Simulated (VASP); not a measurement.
Set up this calculation in VASP 6.6.1, as the native input.

| Quantity | Value |
| --- | --- |
| Task | single point |
| Functional | revPBE |
| Potentials or basis | VASP PAW PBE potentials, release 64 (Ce) |
| Cutoff | 500 eV |
| k mesh | 15 × 15 × 15 |
| Occupations | fermi-dirac, width 0.1 eV |
| Spin | no spin polarisation |
| Dipole correction | no |
| Further INCAR settings | ALGO = Normal; EDIFF = 1e-06; NBANDS = 12 |

The structure of Ce lies in POSCAR:

```
Ce
1.0
    0.0000000000      2.4080906949      2.4080906949
    2.4080906949      0.0000000000      2.4080906949
    2.4080906949      2.4080906949      0.0000000000
Ce
1
Direct
    0.0000000000      0.0000000000      0.0000000000
```

One way to write it, as run:

INCAR

```
SYSTEM = Ce
  PREC = Accurate
  ENCUT = 500
  EDIFF = 1E-6
  ISMEAR = -1
  SIGMA = 0.1
  LREAL = .FALSE.
  LASPH = .TRUE.
  NELM = 200
  ALGO = Normal
  ISIF = 2
  LWAVE = .FALSE.
  LCHARG = .FALSE.
  GGA = RE
  NBANDS = 12
  GGA_COMPAT = .FALSE.
  LMAXMIX = 6
```

KPOINTS

```
Automatic mesh
0
G
  15 15 15
  0 0 0
```

Potentials or basis: VASP PAW PBE potentials, release 64 (Ce).

The run is started by

```sh
$ cat potpaw_PBE.64/Ce/POTCAR > POTCAR
$ mpirun -np 1 vasp_std > vasp.out
```

Results of the run:

- Pressure: -0.3 GPa
- Band gap on the k mesh: zero (bands 6 and 7 overlap by 0.44 eV)

Caveat: the PAW data sets were made with another functional, which shifts forces and pressure a little; spin-orbit coupling is left out, which moves the levels of the heavy elements; semilocal functionals describe open f shells poorly, which spoils levels, moments and volumes.

Wall time 100 s on 1 thread of Intel Xeon 8481C, with other jobs on the host, peak memory 0.2 GiB.
